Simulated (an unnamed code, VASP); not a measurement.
# One calculation of CaC2, two programs

File INCAR:

```
SYSTEM = CaC2
ALGO = Normal
EDIFF = 1E-6
ENCUT = 600
GGA_COMPAT = .FALSE.
ISIF = 2
ISMEAR = 0
LASPH = .TRUE.
LCHARG = .FALSE.
LREAL = .FALSE.
LWAVE = .FALSE.
NBANDS = 16
NELM = 120
PREC = Accurate
SIGMA = 0.05
```

The input KPOINTS:

```
k-points
0
G
  10 10 10
  0 0 0
```

POSCAR

```
CaC2
1.0
   -1.8319488986      1.8319488986      3.0603403613
    1.8319488986     -1.8319488986      3.0603403613
    1.8319488986      1.8319488986     -3.0603403613
Ca C
1 2
Direct
    0.0000000000      0.0000000000      0.0000000000
    0.5996770466      0.5996770466      0.0000000000
    0.4003229534      0.4003229534      0.0000000000
```

Input for the unnamed code:

```yaml
crystal:
  lattice:
    - [-1.8319488986, 1.8319488986, 3.0603403613]
    - [1.8319488986, -1.8319488986, 3.0603403613]
    - [1.8319488986, 1.8319488986, -3.0603403613]
  atoms:
    - { symbol: Ca, position: [0.0, 0.0, 0.0] }
    - { symbol: C, position: [0.5996770466, 0.5996770466, 0.0] }
    - { symbol: C, position: [0.4003229534, 0.4003229534, 0.0] }
basis:
  ecutwfc: 420
kpoints:
  mp_grid: { grid: [10, 10, 10] }
hamiltonian:
  xc: lda
scf:
  occupations: { method: gaussian, width: 0.05 }
output:
  forces: true
  stress: true
  eigenvalues: true
```

Change from the starting cell: strain -0.025 along x and y, -0.025 along z, atoms carried along.

Alike in both runs: task single point; functional LDA; k mesh 10 × 10 × 10; occupations gaussian, width 0.05 eV; no spin polarisation.

|  | VASP | unnamed code |
| --- | --- | --- |
| version | VASP 6.6.1 | unnamed code |
| potentials or method | VASP PAW LDA potentials, release 64 (Ca_sv, C) | scalar-relativistic, plane waves, PAW |
| plane-wave cutoff (eV) | 600 | 420 |
| valence electrons in the cell | 18 | 18 |

VASP gave:

| Item | Value |
| --- | --- |
| gap on the k mesh at the Fermi level (eV) | 0.65 |
| least direct gap on the mesh (eV) | 1.93 |
| pressure (GPa) | 10.1 |
| traceless stress, the component that is largest in VASP (GPa) | 9.79 |
| rms of the force components (eV/Å) | 1.148 |

**Question.** Estimate the unnamed code's values.

**Answer.** gap on the k mesh at the Fermi level (eV): 0.67; least direct gap on the mesh (eV): 1.94; pressure (GPa): 9.6; traceless stress, the component that is largest in VASP (GPa): 9.42; rms of the force components (eV/Å): 1.100.

LDA's correlation is that of Perdew and Zunger in VASP and of Perdew and Wang (1992) in the unnamed code. Atom by atom the forces differ by 0.048 eV/Å (rms over components).
